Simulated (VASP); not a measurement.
# InP (F-43m) in VASP: single point with r2SCAN+rVV10

Aim: the single point of InP with r2SCAN+rVV10.

Program: VASP 6.6.1. These are calculated values, not measurements. Logs are shortened: lines on timing, memory, paths and dates and some standing lists are left out, and cuts for length are marked.

**1. The cell of the first run**

The structure is cubic, space group F-43m (No. 216). The conventional cell has a = 5.886 Å, b = 5.886 Å, c = 5.886 Å, α = 90.00°, β = 90.00°, γ = 90.00°. In (site symmetry -43m) has 4 P at 2.55 Å within 3.4 Å. P (site symmetry -43m) has 4 In at 2.55 Å within 3.4 Å.

**2. Single point, r2SCAN+rVV10**

Input file POSCAR:

```
InP
1.0
    0.0000000000      2.9432096615      2.9432096615
    2.9432096615      0.0000000000      2.9432096615
    2.9432096615      2.9432096615      0.0000000000
In P
1 1
Direct
    0.0000000000      0.0000000000      0.0000000000
    0.2500000000      0.2500000000      0.2500000000
```

Input file INCAR.step1:

```
ALGO = Normal
EDIFF = 1E-5
ENCUT = 550
GGA = PE
GGA_COMPAT = F
ISMEAR = 0
LASPH = T
LCHARG = F
LREAL = F
LWAVE = T
NBANDS = 16
NELM = 120
PREC = Accurate
SIGMA = 0.02
```

Input file INCAR.step2:

```
ALGO = Normal
BPARAM = 11.95
CPARAM = 0.0093
EDIFF = 1E-6
ENCUT = 550
GGA_COMPAT = F
ISIF = 2
ISMEAR = 0
ISTART = 1
IVDW_NL = 2
LASPH = T
LCHARG = F
LMIXTAU = T
LREAL = F
LUSE_VDW = T
LWAVE = F
METAGGA = R2SCAN
NBANDS = 16
NELM = 120
PREC = Accurate
SIGMA = 0.02
```

Input file KPOINTS:

```
k-points
0
Gamma
  8 8 8
```

Potentials or basis: VASP PAW PBE potentials, release 64 (In_d, P).

Run with:

```console
$ cat potpaw_PBE.64/In_d/POTCAR potpaw_PBE.64/P/POTCAR > POTCAR
$ cp INCAR.step1 INCAR
$ mpirun -np 1 vasp_std > vasp.out
$ cp INCAR.step2 INCAR
$ mpirun -np 1 vasp_std > vasp.out
```

OUTCAR:

```text
BPARAM = 11.95
   EDIFF = 1E-6
   ENCUT = 550
   ISIF = 2
   ISMEAR = 0
   ISTART = 1
   IVDW_NL = 2
   LASPH = T
   LREAL = F
   METAGGA = R2SCAN
   NELM = 120
   PREC = Accurate

 ion  position               nearest neighbor table
   1  0.000  0.000  0.000-   2 2.55   2 2.55   2 2.55   2 2.55
   2  0.250  0.250  0.250-   1 2.55   1 2.55   1 2.55   1 2.55

  LATTYP: Found a face centered cubic cell.
 ALAT       =     5.8864193230

  Lattice vectors:

 A1 = (   0.0000000000,   2.9432096615,   2.9432096615)
 A2 = (   2.9432096615,   0.0000000000,   2.9432096615)
 A3 = (   2.9432096615,   2.9432096615,   0.0000000000)

Analysis of symmetry for initial positions (statically):
=====================================================================
 Subroutine PRICEL returns:
 Original cell was already a primitive cell.

 Routine SETGRP: Setting up the symmetry group for a
 face centered cubic supercell.

 Subroutine GETGRP returns: Found 24 space group operations
 (whereof 24 operations were pure point group operations)
 out of a pool of 48 trial point group operations.

The static configuration has the point symmetry T_d .

Analysis of symmetry for dynamics (positions and initial velocities):
=====================================================================
 Subroutine PRICEL returns:
 Original cell was already a primitive cell.

 Routine SETGRP: Setting up the symmetry group for a
 face centered cubic supercell.

 Subroutine GETGRP returns: Found 24 space group operations
 (whereof 24 operations were pure point group operations)
 out of a pool of 48 trial point group operations.

The dynamic configuration has the point symmetry T_d .

 Subroutine INISYM returns: Found 24 space group operations
 (whereof 24 operations are pure point group operations),
 and found     1 'primitive' translations

----------------------------------------------------------------------------------------

                                     Primitive cell

  volume of cell :      50.9910

  direct lattice vectors                    reciprocal lattice vectors
     0.000000000  2.943209662  2.943209662    -0.169882563  0.169882563  0.169882563
     2.943209662  0.000000000  2.943209662     0.169882563 -0.169882563  0.169882563
     2.943209662  2.943209662  0.000000000     0.169882563  0.169882563 -0.169882563

  length of vectors
     4.162327020  4.162327020  4.162327020     0.294245230  0.294245230  0.294245230

  position of ions in fractional coordinates (direct lattice)
     0.000000000  0.000000000  0.000000000
     0.250000000  0.250000000  0.250000000

  ion indices of the primitive-cell ions
   primitive index   ion index
                 1           1
                 2           2

----------------------------------------------------------------------------------------

 KPOINTS: k-points

Automatic generation of k-mesh.
 Grid dimensions read from file:
 generate k-points for:    8    8    8

 Generating k-lattice:

  Cartesian coordinates                     Fractional coordinates (reciprocal lattice)
    -0.021235320  0.021235320  0.021235320     0.125000000  0.000000000  0.000000000
     0.021235320 -0.021235320  0.021235320     0.000000000  0.125000000  0.000000000
     0.021235320  0.021235320 -0.021235320     0.000000000  0.000000000  0.125000000

  Length of vectors
     0.036780654  0.036780654  0.036780654

  Shift w.r.t. Gamma in fractional coordinates (k-lattice)
     0.000000000  0.000000000  0.000000000

 Subroutine IBZKPT returns following result:
 ===========================================

 Found     29 irreducible k-points:

 Following reciprocal coordinates:
            Coordinates               Weight
  0.000000  0.000000  0.000000      1.000000
  0.125000  0.000000  0.000000      8.000000
  0.250000  0.000000  0.000000      8.000000
  0.375000  0.000000  0.000000      8.000000
  0.500000  0.000000  0.000000      4.000000
  0.125000  0.125000  0.000000      6.000000
[... 16 lines left out ...]
  0.500000  0.250000  0.125000     48.000000
 -0.375000  0.250000  0.125000     24.000000
 [... further k-points ...]
   k-points           NKPTS =     29   k-points in BZ     NKDIM =     29   number of bands    NBANDS=     16
   number of dos      NEDOS =    301   number of ions     NIONS =      2
   total plane-waves  NPLWV =  32768
   dimension x,y,z NGX =    32 NGY =   32 NGZ =   32
   dimension x,y,z NGXF=    64 NGYF=   64 NGZF=   64
   ions per type =               1   1
   NGX,Y,Z   is equivalent  to a cutoff of  12.78, 12.78, 12.78 a.u.
   NGXF,Y,Z  is equivalent  to a cutoff of  25.56, 25.56, 25.56 a.u.
 SYSTEM =  unknown system
   PREC   = accura    normal or accurate (medium, high low for compatibility)
   ISTART =      1    job   : 0-new  1-cont  2-samecut
   ICHARG =      0    charge: 1-file 2-atom 10-const
   ISPIN  =      1    spin polarized calculation?
   LNONCOLLINEAR =      F non collinear calculations
   LSORBIT =      F    spin-orbit coupling
   LASPH  =      T    aspherical Exc in radial PAW
   ENCUT  =  550.0 eV  40.42 Ry    6.36 a.u.   7.96  7.96  7.96*2*pi/ulx,y,z
   NELM   =    120;   NELMIN=  2; NELMDL=  0     # of ELM steps
   EDIFF  = 0.1E-05   stopping-criterion for ELM
   LREAL  =      F    real-space projection
   EDIFFG = 0.1E-04   stopping-criterion for IOM
   NSW    =      0    number of steps for IOM
   IBRION =     -1    ionic relax: 0-MD 1-quasi-New 2-CG
   NFREE  =      0    steps in history (QN), initial steepest desc. (CG)
   ISIF   =      2    stress and relaxation
   ISYM   =      2    0-nonsym 1-usesym 2-fastsym
   POTIM  = 0.5000    time-step for ionic-motion
   TEBEG  =    0.0;   TEEND  =   0.0 temperature during run
   PSTRESS=    0.0 pullay stress
   NELECT =      18.0000    total number of electrons
   NUPDOWN=      -1.0000    fix difference up-down
   EMIN   =  10.00;   EMAX   =-10.00  energy-range for DOS
   EFERMI =   0.00;   METHOD = LEGACY
   ISMEAR =     0;   SIGMA  =   0.02  broadening in eV -4-tet -1-fermi 0-gaus
   EFERMI_NEDOS =   21; number of points for ismear=-14 and -15
   IALGO  =     38    algorithm
   IMIX   =      4    mixing-type and parameters
     AMIX     =   0.40;   BMIX     =  1.00
     AMIX_MAG =   1.60;   BMIX_MAG =  1.00
  volume/ion in A,a.u.               =      25.50       172.05
  Fermi-wavevector in a.u.,A,eV,Ry     =   1.157003  2.186419 18.213518  1.338656
  Thomas-Fermi vector in A             =   2.293618
   LORBIT       =      0    0 simple, 1 ext, 2 COOP (PROOUT), +10 PAW based schemes
   METAGGA = R2SCAN    functional components
   LHFCALC =     F    Hartree Fock is set to
   AEXX    =    0.0000 exact exchange contribution
   IVDW_NL    =     2    kernel type
   BPARAM     =11.9500
   IVDW    =     0    specifies the selected vdW correction
   LEPSILON=     F    determine dielectric tensor
   LRPA    =     F    only Hartree local field effects (RPA)
 non-spin polarized calculation
 Gauss-broadening in eV      SIGMA  =   0.02
  energy-cutoff  :      550.00
  volume of cell :       50.99
 maximum number of plane-waves:      1524
   NGX = 15   NGY = 15   NGZ = 15

 number of electron      18.0000008 magnetization

 Free energy of the ion-electron system (eV)
  ---------------------------------------------------
  ext. energy  EPLUGINS =         0.00000000
  ---------------------------------------------------
  free energy    TOTEN  =       -31.81156202 eV

  energy without entropy =      -31.81156202  energy(sigma->0) =      -31.81156202

 E-fermi :   4.9692     XC(G=0):  -9.8824

 val. band max:        4.8590396665   @ k =   0.0000   0.0000   0.0000
 cond. band min:       5.9234618853   @ k =   0.0000   0.0000   0.0000
 fundamental gap:      1.0644222189
 Fermi energy:         4.9691808700

 k-point     1 :       0.0000    0.0000    0.0000
  band No.  band energies     occupation
      1      -9.7542      2.00000
      2      -9.7542      2.00000
      3      -9.7542      2.00000
      4      -9.5811      2.00000
      5      -9.5811      2.00000
      6      -7.0597      2.00000
[... 8 lines left out ...]
     15      14.7467      0.00000
     16      14.7467      0.00000

 k-point     2 :       0.1250    0.0000    0.0000
  band No.  band energies     occupation
      1      -9.7751      2.00000
      2      -9.7464      2.00000
      3      -9.7464      2.00000
      4      -9.5810      2.00000
      5      -9.5810      2.00000
      6      -6.8744      2.00000
[... 8 lines left out ...]
     15      14.0827      0.00000
     16      14.6280      0.00000

 k-point     3 :       0.2500    0.0000    0.0000
  band No.  band energies     occupation
      1      -9.8224      2.00000
      2      -9.7295      2.00000
      3      -9.7295      2.00000
      4      -9.5786      2.00000
      5      -9.5786      2.00000
      6      -6.3593      2.00000
[... 8 lines left out ...]
     15      13.8602      0.00000
     16      14.3777      0.00000

 k-point     4 :       0.3750    0.0000    0.0000
  band No.  band energies     occupation
      1      -9.8661      2.00000
      2      -9.7162      2.00000
      3      -9.7162      2.00000
      4      -9.5723      2.00000
      5      -9.5723      2.00000
      6      -5.6756      2.00000
[... 8 lines left out ...]
     15      14.8536      0.00000
     16      14.8536      0.00000
[... 324 lines left out ...]
 k-point    22 :       0.3750    0.2500    0.1250
  band No.  band energies     occupation
      1      -9.8635      2.00000
      2      -9.7092      2.00000
      3      -9.7027      2.00000
      4      -9.5965      2.00000
      5      -9.5658      2.00000
      6      -5.9333      2.00000
[... 8 lines left out ...]
     15      15.5592      0.00000
     16      17.0144      0.00000

 k-point    23 :       0.5000    0.2500    0.1250
  band No.  band energies     occupation
      1      -9.8899      2.00000
      2      -9.7023      2.00000
      3      -9.6874      2.00000
      4      -9.5929      2.00000
      5      -9.5656      2.00000
      6      -5.3099      2.00000
[... 8 lines left out ...]
     15      16.2343      0.00000
     16      16.7939      0.00000

 k-point    24 :      -0.3750    0.2500    0.1250
  band No.  band energies     occupation
      1      -9.8995      2.00000
      2      -9.7010      2.00000
      3      -9.6818      2.00000
      4      -9.5872      2.00000
      5      -9.5682      2.00000
      6      -4.9664      2.00000
[... 8 lines left out ...]
     15      16.0572      0.00000
     16      16.7593      0.00000

 [... further k-points ...]

------------------------ aborting loop because EDIFF is reached ----------------------------------------

  FORCE on cell =-STRESS in cart. coord.  units (eV):
  Direction    XX          YY          ZZ          XY          YZ          ZX
  --------------------------------------------------------------------------------------
  -------------------------------------------------------------------------------------
  Total       -0.0175612     -0.0175612     -0.0175612     -0.0000000      0.0000000      0.0000000
  in kB       -0.5517876     -0.5517876     -0.5517876     -0.0000000      0.0000000      0.0000000
  external PRESSURE =      -0.5517876 kB  Pullay stress =       0.0000000 kB

 VOLUME and BASIS-vectors are now :
 -----------------------------------------------------------------------------
  energy-cutoff  :      550.00
  volume of cell :       50.99
      direct lattice vectors                 reciprocal lattice vectors
     0.000000000  2.943209662  2.943209662    -0.169882563  0.169882563  0.169882563
     2.943209662  0.000000000  2.943209662     0.169882563 -0.169882563  0.169882563
     2.943209662  2.943209662  0.000000000     0.169882563  0.169882563 -0.169882563

 POSITION                                       TOTAL-FORCE (eV/Angst)
 -----------------------------------------------------------------------------------
      0.00000      0.00000      0.00000        -0.000000     -0.000000     -0.000000
      1.47160      1.47160      1.47160         0.000000      0.000000      0.000000
 -----------------------------------------------------------------------------------
    total drift:                               -0.000000     -0.000000     -0.000000

  FREE ENERGIE OF THE ION-ELECTRON SYSTEM (eV)
  ---------------------------------------------------
  free  energy   TOTEN  =       -31.8115620186 eV

  energy  without entropy=      -31.8115620186  energy(sigma->0) =      -31.81156202
```

Wall time 1.9 min (1 thread of Intel Xeon (Emerald Rapids), shared host); peak memory 0.33 GiB.

What came out:

```
Free energy            : -31.8116 eV
Pressure               : -0.1 GPa
Band gap on the k mesh : 1.06 eV
```

Caveat: the PAW data sets were made with another functional, which shifts forces and pressure a little; spin-orbit coupling is left out, which moves the levels of the heavy elements.
